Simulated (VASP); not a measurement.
# K8MgNb8O24 (a cell with a defect) in VASP: single point with PBEsol

Aim: the single point of K8MgNb8O24 (a cell with a defect) with PBEsol.

Everything below comes from runs of VASP 6.6.1. Logs are shortened: lines on timing, memory, paths and dates and some standing lists are left out, and cuts for length are marked.

## Step 1: The cell of the first run

The cell holds a defect, 41 atoms: a = 7.973 Å, b = 7.973 Å, c = 7.973 Å, α = 90.00°, β = 90.00°, γ = 90.00°.

## Step 2: Single point, PBEsol, collinear spin

Input file INCAR:

```
PREC = Accurate
ENCUT = 520
EDIFF = 1E-6
ISMEAR = -1
SIGMA = 0.05
LREAL = Auto
LASPH = T
NELM = 200
ALGO = Normal
ISIF = 2
LWAVE = F
LCHARG = F
ISPIN = 2
MAGMOM = 0 0 0 0.286 0 0 0 0.286 0 0 0 0 0 0 0 0 0 0.286 0 0.286 0 0 0 0 0 0 0 0 0 0 0 0 0 0 0.286 0.286 0 0 0 0 0.286
LORBIT = 11
LMAXMIX = 4
GGA = PS
ISYM = 0
NBANDS = 191
GGA_COMPAT = F
```

Input file KPOINTS:

```
Automatic mesh
0
Gamma
  1 1 1
  0.25 0.25 0.25
```

Input file POSCAR:

```
K8MgNb8O24
1.0
    7.9729600000      0.0000000000      0.0000000000
    0.0000000000      7.9729600000      0.0000000000
    0.0000000000      0.0000000000      7.9729600000
K Nb O Mg
8 8 24 1
Direct
    0.9981180000      0.0003120000      0.0002710000
    0.0002090000      0.0001970000      0.5000690000
    0.0001980000      0.5000820000      0.0001690000
    0.9462040000      0.5008400000      0.5006430000
    0.5055780000      0.0004680000      0.0004180000
    0.5032830000      0.0004220000      0.5002830000
    0.5033140000      0.5003150000      0.0003770000
    0.5544360000      0.4997940000      0.4997180000
    0.2565700000      0.2439220000      0.2439270000
    0.2570760000      0.2442420000      0.7564090000
    0.2568570000      0.7564430000      0.2442070000
    0.2417410000      0.7568870000      0.7568790000
    0.7568390000      0.2486900000      0.2486660000
    0.7571620000      0.2467410000      0.7540050000
    0.7569290000      0.7540460000      0.2465490000
    0.7416900000      0.7522520000      0.7520700000
    0.2484590000      0.2502560000      0.9998870000
    0.2482870000      0.2577850000      0.4997740000
    0.2505920000      0.7505200000      0.0005860000
    0.2504100000      0.7425640000      0.5007410000
    0.7491040000      0.2489830000      0.9996740000
    0.7492590000      0.2478830000      0.4994930000
    0.7501800000      0.7521060000      0.0007790000
    0.7505000000      0.7530380000      0.5010770000
    0.9993610000      0.2485060000      0.2485570000
    0.0002180000      0.2509180000      0.7483890000
    0.0002640000      0.7485010000      0.2510250000
    0.0010690000      0.7520390000      0.7520640000
    0.4976880000      0.2487410000      0.2486940000
    0.4987530000      0.2511880000      0.7490070000
    0.4987490000      0.7489790000      0.2512040000
    0.4994270000      0.7518170000      0.7519450000
    0.2485330000      0.9998750000      0.2502510000
    0.2505980000      0.0005490000      0.7506060000
    0.2482080000      0.4997530000      0.2578960000
    0.2502580000      0.5006900000      0.7426090000
    0.7490290000      0.9997260000      0.2488910000
    0.7500490000      0.0008110000      0.7520460000
    0.7492700000      0.4995420000      0.2478080000
    0.7504880000      0.5010540000      0.7529870000
    0.2498080000      0.5002010000      0.5002320000
```

Potentials or basis: VASP PAW PBE potentials, release 64 (K_sv, Nb_sv, O, Mg).

Run with:

```bash
> cat potpaw_PBE.64/K_sv/POTCAR potpaw_PBE.64/Nb_sv/POTCAR potpaw_PBE.64/O/POTCAR potpaw_PBE.64/Mg/POTCAR > POTCAR
> mpirun -np 1 vasp_std > vasp.out
```

OUTCAR:

```text
PREC = Accurate
   ENCUT = 520
   EDIFF = 1E-6
   ISMEAR = -1
   LREAL = Auto
   LASPH = T
   NELM = 200
   ISIF = 2
   ISPIN = 2
   LORBIT = 11
   GGA = PS
   ISYM = 0

 ion  position               nearest neighbor table
   1  0.998  0.000  0.000-  23 2.80  38 2.80  25 2.80  28 2.80  21 2.81  37 2.81  17 2.82  33 2.82
                            34 2.83  19 2.83  26 2.83  27 2.83  12 3.36  14 3.38  15 3.38  13 3.40
   2  0.000  0.000  0.500-  24 2.80  33 2.81  22 2.81  26 2.81  25 2.82  28 2.82  27 2.82  34 2.82
                            38 2.83  37 2.83  18 2.85  20 2.86  12 3.42  15 3.42  13 3.42  14 3.42
   3  0.000  0.500  0.000-  40 2.80  17 2.81  39 2.81  27 2.81  25 2.82  28 2.82  19 2.82  26 2.82
                            23 2.83  21 2.83  35 2.85  36 2.86  12 3.42  14 3.42  13 3.42  15 3.42
   4  0.946  0.501  0.501-  41 2.42  24 2.55  40 2.55  39 2.56  22 2.56  27 2.84  26 2.84  28 2.87
                            25 2.88   8 3.12  13 3.22  14 3.23  15 3.23  16 3.27
   5  0.506  0.000  0.000-  37 2.77  21 2.77  38 2.78  23 2.78  29 2.80  32 2.80  30 2.83  31 2.83
                            34 2.85  19 2.85  33 2.86  17 2.86  16 3.37   9 3.39  10 3.39  11 3.39
   6  0.503  0.000  0.500-  22 2.78  24 2.79  37 2.80  38 2.81  30 2.82  29 2.82  32 2.82  31 2.82
                            34 2.84  33 2.85  20 2.88  18 2.89  16 3.40
   7  0.503  0.500  0.000-  39 2.78  40 2.79  21 2.80  23 2.81  31 2.82  29 2.82  32 2.82  30 2.82
                            19 2.84  17 2.85  36 2.88  16 3.40
   8  0.554  0.500  0.500-  41 2.43  22 2.54  39 2.54  24 2.55  40 2.55  31 2.84  30 2.84  29 2.87
                            32 2.88   4 3.12  16 3.21  13 3.26  15 3.28  14 3.29
   9  0.257  0.244  0.244-  29 1.92  17 1.95  33 1.95  35 2.04  18 2.04  25 2.05  41 2.89   5 3.39

  10  0.257  0.244  0.756-  30 1.93  17 1.94  34 1.94  36 2.05  26 2.05  18 2.05  41 2.89   5 3.39

  11  0.257  0.756  0.244-  31 1.93  33 1.94  19 1.94  27 2.05  20 2.05  35 2.05  41 2.89   5 3.39
[... 14 lines left out ...]
  20  0.250  0.743  0.501-  41 1.93  12 2.05  11 2.05   2 2.86   6 2.88
  21  0.749  0.249  1.000-  14 1.96  13 1.99   5 2.77   7 2.80   1 2.81   3 2.83
  22  0.749  0.248  0.499-  13 2.00  14 2.03   8 2.54   4 2.56   6 2.78   2 2.81
  23  0.750  0.752  0.001-  15 1.96  16 1.98   5 2.78   1 2.80   7 2.81   3 2.83
  24  0.751  0.753  0.501-  16 2.00  15 2.03   4 2.55   8 2.55   6 2.79   2 2.80
  25  0.999  0.249  0.249-  13 1.93   9 2.05   1 2.80   2 2.82   3 2.82   4 2.88
  26  0.000  0.251  0.748-  14 1.94  10 2.05   2 2.81   3 2.82   1 2.83   4 2.84
  27  0.000  0.749  0.251-  15 1.94  11 2.05   3 2.81   2 2.82   1 2.83   4 2.84
  28  0.001  0.752  0.752-  12 1.92  16 2.07   1 2.80   3 2.82   2 2.82   4 2.87
  29  0.498  0.249  0.249-   9 1.92  13 2.07   5 2.80   7 2.82   6 2.82   8 2.87
  30  0.499  0.251  0.749-  10 1.93  14 2.06   6 2.82   7 2.82   5 2.83   8 2.84
  31  0.499  0.749  0.251-  11 1.93  15 2.06   7 2.82   6 2.82   5 2.83   8 2.84
  32  0.499  0.752  0.752-  16 1.93  12 2.06   5 2.80   7 2.82   6 2.82   8 2.88
  33  0.249  1.000  0.250-  11 1.94   9 1.95   2 2.81   1 2.82   6 2.85   5 2.86
  34  0.251  0.001  0.751-  10 1.94  12 1.94   2 2.82   1 2.83   6 2.84   5 2.85
  35  0.248  0.500  0.258-  41 1.93   9 2.04  11 2.05   3 2.85
  36  0.250  0.501  0.743-  41 1.93  12 2.05  10 2.05   3 2.86   7 2.88
  37  0.749  1.000  0.249-  15 1.96  13 1.99   5 2.77   6 2.80   1 2.81   2 2.83
  38  0.750  0.001  0.752-  14 1.96  16 1.98   5 2.78   1 2.80   6 2.81   2 2.83
  39  0.749  0.500  0.248-  13 2.00  15 2.03   8 2.54   4 2.56   7 2.78   3 2.81
  40  0.750  0.501  0.753-  16 2.00  14 2.03   4 2.55   8 2.55   7 2.79   3 2.80
  41  0.250  0.500  0.500-  35 1.93  20 1.93  36 1.93  18 1.93   4 2.42   8 2.43  10 2.89  11 2.89
                             9 2.89  12 2.89

IMPORTANT INFORMATION: All symmetrisations will be switched off!
NOSYMM: (Re-)initialisation of all symmetry stuff for point group C_1.

----------------------------------------------------------------------------------------

                                     Primitive cell

  volume of cell :     506.8258

  direct lattice vectors                    reciprocal lattice vectors
     7.972960000  0.000000000  0.000000000     0.125423933  0.000000000  0.000000000
     0.000000000  7.972960000  0.000000000     0.000000000  0.125423933  0.000000000
     0.000000000  0.000000000  7.972960000     0.000000000  0.000000000  0.125423933

  length of vectors
     7.972960000  7.972960000  7.972960000     0.125423933  0.125423933  0.125423933

  position of ions in fractional coordinates (direct lattice)
     0.998118000  0.000312000  0.000271000
     0.000209000  0.000197000  0.500069000
     0.000198000  0.500082000  0.000169000
     0.946204000  0.500840000  0.500643000
     0.505578000  0.000468000  0.000418000
     0.503283000  0.000422000  0.500283000
[... 33 lines left out ...]
     0.750488000  0.501054000  0.752987000
     0.249808000  0.500201000  0.500232000

  ion indices of the primitive-cell ions
   primitive index   ion index
                 1           1
                 2           2
                 3           3
                 4           4
                 5           5
                 6           6
[... 33 lines left out ...]
                40          40
                41          41

----------------------------------------------------------------------------------------

 KPOINTS: Automatic mesh

[... 45 lines left out ...]
   NELM   =    200;   NELMIN=  2; NELMDL= -5     # of ELM steps
   EDIFF  = 0.1E-05   stopping-criterion for ELM
   LREAL  =      T    real-space projection
   EDIFFG = 0.1E-04   stopping-criterion for IOM
   NSW    =      0    number of steps for IOM
   IBRION =     -1    ionic relax: 0-MD 1-quasi-New 2-CG
   NFREE  =      0    steps in history (QN), initial steepest desc. (CG)
   ISIF   =      2    stress and relaxation
   ISYM   =      0    0-nonsym 1-usesym 2-fastsym
   POTIM  = 0.5000    time-step for ionic-motion
   TEBEG  =    0.0;   TEEND  =   0.0 temperature during run
   PSTRESS=    0.0 pullay stress
   NELECT =     322.0000    total number of electrons
   NUPDOWN=      -1.0000    fix difference up-down
   EMIN   =  10.00;   EMAX   =-10.00  energy-range for DOS
   EFERMI =   0.00;   METHOD = LEGACY
   ISMEAR =    -1;   SIGMA  =   0.05  broadening in eV -4-tet -1-fermi 0-gaus
   EFERMI_NEDOS =   21; number of points for ismear=-14 and -15
   IALGO  =     38    algorithm
   IMIX   =      4    mixing-type and parameters
     AMIX     =   0.40;   BMIX     =  1.00
     AMIX_MAG =   1.60;   BMIX_MAG =  1.00
  volume/ion in A,a.u.               =      12.36        83.42
  Fermi-wavevector in a.u.,A,eV,Ry     =   1.407366  2.659537 26.948793  1.980680
  Thomas-Fermi vector in A             =   2.529633
   LORBIT       =     11    0 simple, 1 ext, 2 COOP (PROOUT), +10 PAW based schemes
   GGA     = PS    functional components
   LHFCALC =     F    Hartree Fock is set to
   AEXX    =    0.0000 exact exchange contribution
   IVDW    =     0    specifies the selected vdW correction
   LEPSILON=     F    determine dielectric tensor
   LRPA    =     F    only Hartree local field effects (RPA)
 spin polarized calculation
  energy-cutoff  :      520.00
  volume of cell :      506.83
 maximum number of plane-waves:     13661
   NGX = 29   NGY = 29   NGZ = 29

 number of electron     321.9999897 magnetization       0.2049171

 number of electron     321.9999897 magnetization      -0.0015325

 Free energy of the ion-electron system (eV)
  ---------------------------------------------------
  ext. energy  EPLUGINS =         0.00000000
  ---------------------------------------------------
  free energy    TOTEN  =      -326.18673513 eV

  energy without entropy =     -326.01510307  energy(sigma->0) =     -326.10091910

 E-fermi :   6.0459     XC(G=0): -11.2211

 val. band max:        6.0141227829   @ k =  -0.2500  -0.2500   0.2500
 cond. band min:       6.1165097258   @ k =  -0.2500   0.2500   0.2500
 fundamental gap:      0.1023869430
 Fermi energy:         6.0459428829

 spin component 1

 k-point     1 :       0.2500    0.2500    0.2500
  band No.  band energies     occupation
      1     -50.7914      1.00000
      2     -50.7890      1.00000
      3     -50.7883      1.00000
      4     -50.7779      1.00000
      5     -50.7131      1.00000
      6     -50.7115      1.00000
[... 693 lines left out ...]
    172       7.7646      0.00000
    173       7.7728      0.00000
 Fermi energy:         6.0459428829

 spin component 2

 k-point     1 :       0.2500    0.2500    0.2500
  band No.  band energies     occupation
      1     -50.7915      1.00000
      2     -50.7892      1.00000
      3     -50.7885      1.00000
      4     -50.7781      1.00000
      5     -50.7133      1.00000
      6     -50.7116      1.00000
[... 693 lines left out ...]
    172       7.7645      0.00000
    173       7.7727      0.00000
 [bands above 173 left out]

------------------------ aborting loop because EDIFF is reached ----------------------------------------

  FORCE on cell =-STRESS in cart. coord.  units (eV):
  Direction    XX          YY          ZZ          XY          YZ          ZX
  --------------------------------------------------------------------------------------
  -------------------------------------------------------------------------------------
  Total       15.8403265     16.9862722     16.9934571     -0.2790095      0.0295127     -0.2649528
  in kB       50.0744233     53.6969854     53.7196984     -0.8820046      0.0932955     -0.8375685
  external PRESSURE =      52.4970357 kB  Pullay stress =       0.0000000 kB

 VOLUME and BASIS-vectors are now :
 -----------------------------------------------------------------------------
  energy-cutoff  :      520.00
  volume of cell :      506.83
      direct lattice vectors                 reciprocal lattice vectors
     7.972960000  0.000000000  0.000000000     0.125423933  0.000000000  0.000000000
     0.000000000  7.972960000  0.000000000     0.000000000  0.125423933  0.000000000
     0.000000000  0.000000000  7.972960000     0.000000000  0.000000000  0.125423933

 POSITION                                       TOTAL-FORCE (eV/Angst)
 -----------------------------------------------------------------------------------
      7.95795      0.00249      0.00216         0.021755      0.004993      0.005947
      0.00167      0.00157      3.98703         0.021342      0.003319      0.008954
      0.00158      3.98713      0.00135         0.021783      0.010187      0.004057
      7.54405      3.99318      3.99161         0.077186      0.032126      0.033703
      4.03095      0.00373      0.00333        -0.022555     -0.005219     -0.004036
      4.01266      0.00336      3.98874        -0.024180     -0.005855     -0.003309
[... 33 lines left out ...]
      5.98361      3.99488      6.00354        -0.028600     -0.010589      0.008937
      1.99171      3.98808      3.98833        -0.008405      0.005671      0.008818
 -----------------------------------------------------------------------------------
    total drift:                                0.027860      0.003799      0.003905

  FREE ENERGIE OF THE ION-ELECTRON SYSTEM (eV)
  ---------------------------------------------------
  free  energy   TOTEN  =      -326.1867351339 eV

  energy  without entropy=     -326.0151030672  energy(sigma->0) =     -326.10091910

 total charge

# of ion       s       p       d       tot
------------------------------------------
    1        1.960   5.586   0.052   7.598
    2        1.959   5.584   0.048   7.592
    3        1.959   5.584   0.048   7.592
    4        1.969   5.589   0.085   7.643
    5        1.960   5.586   0.052   7.598
    6        1.959   5.584   0.048   7.592
[... 33 lines left out ...]
   40        1.561   3.485   0.000   5.046
   41        0.185   0.235   0.115   0.535
--------------------------------------------------
tot         71.059 177.838  17.418 266.315

 magnetization (x)

# of ion       s       p       d       tot
------------------------------------------
    1       -0.000  -0.000  -0.000  -0.000
    2        0.000  -0.000  -0.000  -0.000
    3        0.000  -0.000  -0.000  -0.000
    4        0.000  -0.000  -0.000  -0.000
    5        0.000  -0.000  -0.000  -0.000
    6        0.000  -0.000  -0.000  -0.000
[... 33 lines left out ...]
   40        0.000   0.000   0.000   0.000
   41       -0.000   0.000  -0.000  -0.000
--------------------------------------------------
tot         -0.000   0.000  -0.002  -0.002
```

It took 38 min on 1 thread of Intel Xeon 8259CL, shared host; peak memory 0.98 GiB.

What came out:

```yaml
Free_energy: -326.1867 eV
Pressure: 5.2 GPa
Largest_force: 0.122 eV/Å
Band_gap_on_the_k_mesh: 0.10 eV
Net_moment: 0.00 μB per cell
Valence_electrons_inside_the_program's_atomic_spheres: K 7.60, 7.59, 7.64 (each value once); Nb 10.48, 10.43 (each value once); O 5.06, 5.07, 5.05, 5.04 (each value once); Mg 0.54
```

Forces on the atoms (eV/Å):
```
K    0.022  0.005  0.006
K    0.021  0.003  0.009
K    0.022  0.010  0.004
K    0.077  0.032  0.034
K   -0.023 -0.005 -0.004
K   -0.024 -0.006 -0.003
K   -0.026 -0.003 -0.005
K   -0.072 -0.016 -0.015
Nb  -0.096 -0.012 -0.016
Nb  -0.032  0.007 -0.019
Nb  -0.029 -0.029  0.016
Nb   0.119 -0.020 -0.019
Nb  -0.091 -0.052 -0.053
Nb  -0.050  0.034 -0.035
Nb  -0.043 -0.035  0.037
Nb   0.085  0.035  0.039
O    0.031  0.000 -0.022
O    0.026  0.004  0.005
O   -0.023  0.000  0.027
O   -0.027  0.012  0.000
O    0.025 -0.017  0.022
O    0.028 -0.024  0.003
O   -0.008 -0.001 -0.006
O   -0.031  0.011 -0.013
O   -0.026  0.046  0.046
O   -0.023 -0.014  0.058
O   -0.032  0.057 -0.017
O   -0.113 -0.029 -0.032
O    0.112  0.026  0.026
O    0.074 -0.031  0.036
O    0.078  0.037 -0.033
O    0.026 -0.051 -0.053
O    0.029 -0.020 -0.001
O   -0.023  0.030 -0.002
O    0.027  0.005 -0.003
O   -0.024 -0.001  0.008
O    0.026  0.019 -0.015
O   -0.005 -0.007 -0.001
O    0.029  0.004 -0.024
O   -0.029 -0.011  0.009
Mg  -0.008  0.006  0.009
```

Caveat: the PAW data sets were made with another functional, which shifts forces and pressure a little.
